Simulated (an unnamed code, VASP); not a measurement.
**Sb in VASP and in the unnamed code**

File INCAR:

```
SYSTEM = Sb
PREC = Accurate
ENCUT = 500
EDIFF = 1E-6
ISMEAR = -1
SIGMA = 0.05
LREAL = .FALSE.
LASPH = .TRUE.
NELM = 120
ALGO = Normal
ISIF = 2
LWAVE = .FALSE.
LCHARG = .FALSE.
GGA = PS
NBANDS = 8
GGA_COMPAT = .FALSE.
```

Contents of KPOINTS:

```
Automatic mesh
0
G
  8 8 8
  0 0 0
```

File POSCAR:

```
Sb
1.0
    3.1600000000     -0.0316000000      0.0000000000
   -0.0316000000      3.1600000000      0.0000000000
    0.0000000000      0.0000000000      3.1600000000
Sb
1
Direct
    0.0000000000      0.0000000000      0.0000000000
```

File input.yaml:

```yaml
crystal:
  lattice:
    - [3.16, -0.0316, 0.0]
    - [-0.0316, 3.16, 0.0]
    - [0.0, 0.0, 3.16]
  atoms:
    - { symbol: Sb, position: [0.0, 0.0, 0.0] }
kpoints:
  mp_grid: { grid: [8, 8, 8] }
  band_path:
    path:
      - [0.0, 0.0, 0.0]
      - [0.4901970395, 0.4901970395, 0.0]
      - [0.0, 0.5, 0.0]
      - [0.0, 0.5, 0.5]
      - [0.4901970395, 0.4901970395, 0.5]
      - [0.0, 0.0, 0.5]
      - [0.0, 0.0, 0.0]
      - [-0.5, 0.5, 0.0]
    npoints: 12
scf:
  occupations: { method: fermi_dirac, width: 0.05 }
hamiltonian:
  xc: pbesol
  pseudopotentials: { kind: all_electron, lapw: { basis_error: 0.001 } }
output:
  forces: true
  stress: true
  eigenvalues: true
```

Change from the starting cell: strain_shear_xy = -0.02.

Alike in both runs: functional PBEsol; k mesh 8 × 8 × 8; occupations fermi-dirac, width 0.05 eV; no spin polarisation.

|  | VASP | unnamed code |
| --- | --- | --- |
| version | VASP 6.6.1 | unnamed code |
| potentials or method | VASP PAW PBE potentials, release 64 (Sb), cutoff 500 eV | all-electron LAPW, scalar-relativistic |
| task | single point | band structure |

|  | VASP | unnamed code | unnamed code less VASP |
| --- | --- | --- | --- |
| gap on the k mesh at the Fermi level (eV) | none | none | - |
| pressure (GPa) | -4.6 | -4.7 | -0.03 |
| traceless stress, the component that is largest in VASP (GPa) | 0.06 | 0.06 | 0.000 |

VASP's potentials were made for PBE, not for PBEsol. A gap of «none» marks a metal or a gap that the smearing closes. The unnamed code ran all-electron here, and VASP with PAW potentials.

Spin-orbit coupling is off throughout.

Run times:

- unnamed code: 10 s of wall time on 1 thread of an Arm Neoverse V1, started by `dft run input.yaml --threads 1 --pin off --max-ram 3072MiB --backend cpu --events-out ev --progress --plain --runs-dir out`.

Each run was timed once on a shared host, so it is rough. A run may also have computed things that aren't shown. The unnamed code was a development build. These times show the scale of the cost.
